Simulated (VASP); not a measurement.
# HfN (P4/nmm) in VASP: notebook, part 2 of 2

VASP 6.6.1.

## (5) Relaxation of shape and atoms at fixed volume, PBE (17.20 Å³/atom)

This run uses another cell than the first one, of 17.20 Å³/atom.

The input, INCAR:

```
PREC = Accurate
ENCUT = 600
EDIFF = 1E-7
ISMEAR = 0
SIGMA = 0.05
LREAL = False
LASPH = True
NELM = 80
ALGO = Normal
ISIF = 4
LWAVE = False
LCHARG = False
GGA = PE
IBRION = 2
NSW = 60
EDIFFG = -0.01
```

The input, KPOINTS:

```
regular mesh
0
Gamma
  10 10 8
```

The input, POSCAR:

```
HfN
1.0
    3.8195646757      0.0000000000      0.0000000000
    0.0000000000      3.8195646757      0.0000000000
    0.0000000000      0.0000000000      4.7161307067
Hf N
2 2
Direct
    0.5000000000      0.0000000000      0.1796084009
    0.0000000000      0.5000000000      0.8203915991
    0.0000000000      0.0000000000      0.0000000000
    0.5000000000      0.5000000000      0.0000000000
```

Potentials or basis: VASP PAW PBE potentials, release 64 (Hf_pv, N).

Run with:

```
cat potpaw_PBE.64/Hf_pv/POTCAR potpaw_PBE.64/N/POTCAR > POTCAR
mpirun -np 1 vasp_std > vasp.out
```

OUTCAR:

```text
PREC = Accurate
   ENCUT = 600
   EDIFF = 1E-7
   ISMEAR = 0
   LREAL = False
   LASPH = True
   NELM = 80
   ISIF = 4
   GGA = PE
   IBRION = 2
   NSW = 60
   EDIFFG = -0.01

 ion  position               nearest neighbor table
   1  0.500  0.000  0.180-   3 2.09   4 2.09   4 2.09   3 2.09   2 3.19   2 3.19   2 3.19   2 3.19

   2  0.000  0.500  0.820-   3 2.09   4 2.09   3 2.09   4 2.09   1 3.19   1 3.19   1 3.19   1 3.19

   3  0.000  0.000  0.000-   1 2.09   2 2.09   2 2.09   1 2.09
   4  0.500  0.500  0.000-   1 2.09   2 2.09   1 2.09   2 2.09

  LATTYP: Found a simple tetragonal cell.
 ALAT       =     3.8195646757
 C/A-ratio  =     1.2347298991

  Lattice vectors:

 A1 = (   3.8195646757,   0.0000000000,   0.0000000000)
 A2 = (   0.0000000000,   3.8195646757,   0.0000000000)
 A3 = (   0.0000000000,   0.0000000000,   4.7161307067)

Analysis of symmetry for initial positions (statically):
=====================================================================
 Subroutine PRICEL returns:
 Original cell was already a primitive cell.

 Routine SETGRP: Setting up the symmetry group for a
 simple tetragonal supercell.

[... 181 lines left out ...]
  -------------------------------------------------------------------------------------
  Total        1.6899264      1.6899264      1.0825903      0.0000000      0.0000000      0.0000000
  in kB       39.3518172     39.3518172     25.2093202      0.0000000      0.0000000      0.0000000
  external PRESSURE =      34.6376515 kB  Pullay stress =       0.0000000 kB
[... 139 lines left out ...]
--------------------------------------- Ionic step        5  -------------------------------------------

 number of electron      29.9999996 magnetization

 Free energy of the ion-electron system (eV)
  ---------------------------------------------------
  ext. energy  EPLUGINS =         0.00000000
  ---------------------------------------------------
  free energy    TOTEN  =       -41.22160310 eV

  energy without entropy =      -41.21885155  energy(sigma->0) =      -41.22022732

 E-fermi :   4.2109     XC(G=0): -10.3506

 val. band max:        4.1827722522   @ k =   0.4000   0.0000   0.5000
 cond. band min:       4.2148691225   @ k =   0.4000   0.1000   0.2500
 fundamental gap:      0.0320968703
 Fermi energy:         4.2108988519

 k-point     1 :       0.0000    0.0000    0.0000
  band No.  band energies     occupation
      1     -27.2552      2.00000
      2     -27.1638      2.00000
      3     -27.1638      2.00000
      4     -26.9627      2.00000
      5     -26.8654      2.00000
      6     -26.8654      2.00000
[... 505 lines left out ...]
      6     -26.8929      2.00000
[... 11 lines left out ...]
     18       7.3549      0.00000
     19       7.7919      0.00000

 [... further k-points ...]

------------------------ aborting loop because EDIFF is reached ----------------------------------------

  FORCE on cell =-STRESS in cart. coord.  units (eV):
  Direction    XX          YY          ZZ          XY          YZ          ZX
  --------------------------------------------------------------------------------------
  -------------------------------------------------------------------------------------
  Total        0.9637473      0.9637473      0.9546961      0.0000000      0.0000000      0.0000000
  in kB       22.4419282     22.4419282     22.2311621      0.0000000      0.0000000      0.0000000
  external PRESSURE =      22.3716728 kB  Pullay stress =       0.0000000 kB
[... 19 lines left out ...]
  FREE ENERGIE OF THE ION-ELECTRON SYSTEM (eV)
  ---------------------------------------------------
  free  energy   TOTEN  =       -41.2216031001 eV

  energy  without entropy=      -41.2188515477  energy(sigma->0) =      -41.22022732

 reached required accuracy - stopping structural energy minimisation
```

OSZICAR:

```text
N       E                     dE             d eps       ncg     rms          rms(c)
DAV:   1     0.148496757609E+03    0.14850E+03   -0.17874E+04  3990   0.167E+03
DAV:   2    -0.421599654644E+02   -0.19066E+03   -0.18574E+03  5578   0.371E+02
[... 43 lines left out ...]
DAV:   1    -0.412225375331E+02   -0.10940E-02   -0.96637E-02  3990   0.245E+00    0.284E-01
DAV:   2    -0.412218264876E+02    0.71105E-03   -0.53836E-03  4926   0.520E-01    0.127E-01
DAV:   3    -0.412216681520E+02    0.15834E-03   -0.27050E-04  4821   0.126E-01    0.872E-02
DAV:   4    -0.412216030416E+02    0.65110E-04   -0.10972E-04  5139   0.792E-02    0.485E-02
DAV:   5    -0.412216032504E+02   -0.20881E-06   -0.17812E-05  5225   0.281E-02    0.252E-02
DAV:   6    -0.412216031654E+02    0.85051E-07   -0.23438E-06  4704   0.100E-02    0.530E-03
DAV:   7    -0.412216031001E+02    0.65229E-07   -0.99776E-08  2817   0.285E-03
   5 F= -.41221603E+02 E0= -.41220227E+02  d E =-.376210E-03
```

CONTCAR:

```text
HfN
   1.00000000000000
     3.8345022105477580   -0.0000000000000000    0.0000000000000000
     0.0000000000000000    3.8345022105477580    0.0000000000000000
     0.0000000000000000   -0.0000000000000000    4.6794583320697649
  Hf              N
     2     2
Direct
     0.5000000000000000    0.0000000000000000    0.1806032384283316
     1.0000000000000000    0.5000000000000000    0.8193967615716684
     0.0000000000000000    0.0000000000000000    0.0000000000000000
     0.5000000000000000    0.5000000000000000    0.0000000000000000

  0.00000000E+00  0.00000000E+00  0.00000000E+00
  0.00000000E+00  0.00000000E+00  0.00000000E+00
  0.00000000E+00  0.00000000E+00  0.00000000E+00
  0.00000000E+00  0.00000000E+00  0.00000000E+00
```

Wall time 3.7 min (1 thread of Intel Xeon 6975P-C (Granite Rapids), shared host); peak memory 0.31 GiB.

What came out:

| Item | Value |
| --- | --- |
| Free energy | -41.2216 eV |
| Energy gained by relaxing | 0.8 meV/atom |
| Ionic steps | 5 |
| Pressure after relaxing | 2.2 GPa |
| Band gap on the k mesh | zero (bands 15 and 16 overlap by 2.26 eV) |

The path:
```tsv
step	energy change (eV)	largest force (eV/Å)	pressure (GPa)	volume (Å³)
1	0.0000	0.1959	3.46	68.80
2	-0.0028	0.0667	2.14	68.80
3	-0.0029	0.0348	2.30	68.80
4	-0.0031	0.0219	2.28	68.80
5	-0.0033	0.0001	2.24	68.80
```

Final structure:
```cif
data_structure
_symmetry_space_group_name_H-M 'P 1'
_symmetry_Int_Tables_number 1
_cell_length_a 3.8345
_cell_length_b 3.8345
_cell_length_c 4.6795
_cell_angle_alpha 90.000
_cell_angle_beta 90.000
_cell_angle_gamma 90.000
_cell_volume 68.80
loop_
_atom_site_label
_atom_site_type_symbol
_atom_site_fract_x
_atom_site_fract_y
_atom_site_fract_z
_atom_site_occupancy
Hf1 Hf 0.50000 0.00000 0.18060 1
Hf2 Hf 0.00000 0.50000 0.81940 1
N1 N 0.00000 0.00000 0.00000 1
N2 N 0.50000 0.50000 0.00000 1
```

Caveat: spin-orbit coupling is left out, which moves the levels of the heavy elements.

## (6) Summary

| task | level | cell | k mesh | cutoff (eV) | smearing | gap on the mesh (eV) | pressure (GPa) | largest force (eV/Å) |
| --- | --- | --- | --- | --- | --- | --- | --- | --- |
| single point | r2SCAN | a = 3.857, b = 3.857, c = 4.818 Å, 4 atoms, atomic positions A | 10 × 10 × 8 | 520 | gaussian 0.05 eV | none | -3.8 | 0.49 |
| single point | PBE | a = 3.857, b = 3.857, c = 4.818 Å, 4 atoms, atomic positions A | 12 × 12 × 10 | 520 | gaussian 0.025 eV | none | -1.3 | 0.18 |
| relaxation of shape and atoms at fixed volume | PBE | relaxed from a = 3.821, b = 3.821, c = 4.639 Å, 4 atoms, atomic positions B | 10 × 10 × 8 | 600 | gaussian 0.05 eV | none | 3.3 | 0.01 |
| relaxation of shape and atoms at fixed volume | PBE | relaxed from a = 3.820, b = 3.820, c = 4.716 Å, 4 atoms, atomic positions C | 10 × 10 × 8 | 600 | gaussian 0.05 eV | none | 2.2 | - |

Alike in all rows: potentials or basis VASP PAW PBE potentials, release 64 (Hf_pv, N); no spin polarisation.

Caveats: spin-orbit coupling is left out, which moves the levels of the heavy elements; the cell stands under tension (at least some runs); the PAW data sets were made with another functional, which shifts forces and pressure a little (at least some runs).

Total energies depend on the potentials used, so only differences within one code and one set of settings carry meaning.

The gap in the log of VASP goes by the Fermi energy; the results here count the filled bands.